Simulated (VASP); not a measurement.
Write the native input for VASP 6.6.1 that does the following.

- Task: G0W0 quasiparticle levels
- Functional: LDA
- Potentials or basis: VASP PAW LDA potentials, release 64 (Sn_d_GW, Se_GW)
- Cutoff: 500 eV
- k mesh: 3 × 3 × 2
- Occupations: gaussian, width 0.01 eV
- Spin: no spin polarisation
- Dipole correction: no
- GW scheme: G0W0
- GW iterations: 1
- Cutoff of the response function: 60
- Frequency points: 48
- Empty bands: 45
- Further INCAR settings: ALGO = EVGW0; EDIFF = 1e-08; NBANDS = 58

The system is SnSe2.

```
CELL_PARAMETERS angstrom
3.82516 0.00000 0.00000
-1.91258 3.31269 0.00000
0.00000 0.00000 6.22706
ATOMIC_POSITIONS crystal
Sn 0.00000 0.00000 0.00000
Se 0.33333 0.66667 0.25308
Se 0.66667 0.33333 0.74692
```

One way to write it, as run:

POSCAR

```
SnSe2
1.0
    3.8251638350      0.0000000000      0.0000000000
   -1.9125819175      3.3126890547      0.0000000000
    0.0000000000      0.0000000000      6.2270561801
Sn Se
1 2
Direct
    0.0000000000      0.0000000000      0.0000000000
    0.3333333333      0.6666666667      0.2530760414
    0.6666666667      0.3333333333      0.7469239586
```

INCAR.step1

```
SYSTEM = SnSe2
  PREC = Accurate
  ENCUT = 500
  EDIFF = 1E-8
  ISMEAR = 0
  SIGMA = 0.01
  LREAL = .FALSE.
  LASPH = .TRUE.
  NELM = 60
  ALGO = Normal
  LWAVE = .TRUE.
  LCHARG = .FALSE.
  GGA = CA
```

INCAR.step2

```
SYSTEM = SnSe2
  PREC = Accurate
  ENCUT = 500
  EDIFF = 1E-8
  ISMEAR = 0
  SIGMA = 0.01
  LREAL = .FALSE.
  LASPH = .TRUE.
  NELM = 1
  ALGO = Exact
  LWAVE = .TRUE.
  LCHARG = .FALSE.
  GGA = CA
  NBANDS = 58
  LOPTICS = .TRUE.
  ISTART = 1
```

INCAR.step3

```
SYSTEM = SnSe2
  PREC = Accurate
  ENCUT = 500
  EDIFF = 1E-8
  ISMEAR = 0
  SIGMA = 0.01
  LREAL = .FALSE.
  LASPH = .TRUE.
  ALGO = EVGW0
  LWAVE = .FALSE.
  LCHARG = .FALSE.
  GGA = CA
  NELMGW = 1
  NBANDS = 58
  ENCUTGW = 60
  NOMEGA = 48
  PRECFOCK = Fast
  ISTART = 1
  NBANDSGW = 21
```

KPOINTS

```
regular mesh
0
G
  3 3 2
  0 0 0
```

Potentials or basis: VASP PAW LDA potentials, release 64 (Sn_d_GW, Se_GW).

Command:

```bash
$ cat potpaw_LDA.64/Sn_d_GW/POTCAR potpaw_LDA.64/Se_GW/POTCAR > POTCAR
$ cp INCAR.step1 INCAR
$ mpirun -np 1 vasp_std > vasp.out
$ cp INCAR.step2 INCAR
$ mpirun -np 1 vasp_std > vasp.out
$ cp INCAR.step3 INCAR
$ mpirun -np 1 vasp_std > vasp.out
```

It gave:

| Property | Result |
| --- | --- |
| Band gap on the k mesh, mean-field level | 0.89 eV, indirect (least direct gap 0.90 eV) |
| Quasiparticle gap | 1.55 eV |
| Least direct quasiparticle gap | 1.55 eV |

Caveat: the k points lie up to 0.63 Å⁻¹ apart; bands, screening cutoff and mesh are small and nothing is extrapolated, so the quasiparticle values aren't converged; spin-orbit coupling is left out, which moves the levels of the heavy elements.

It took 4.4 min on 1 thread of Intel Xeon 8259CL (shared host), peak memory 0.95 GiB.
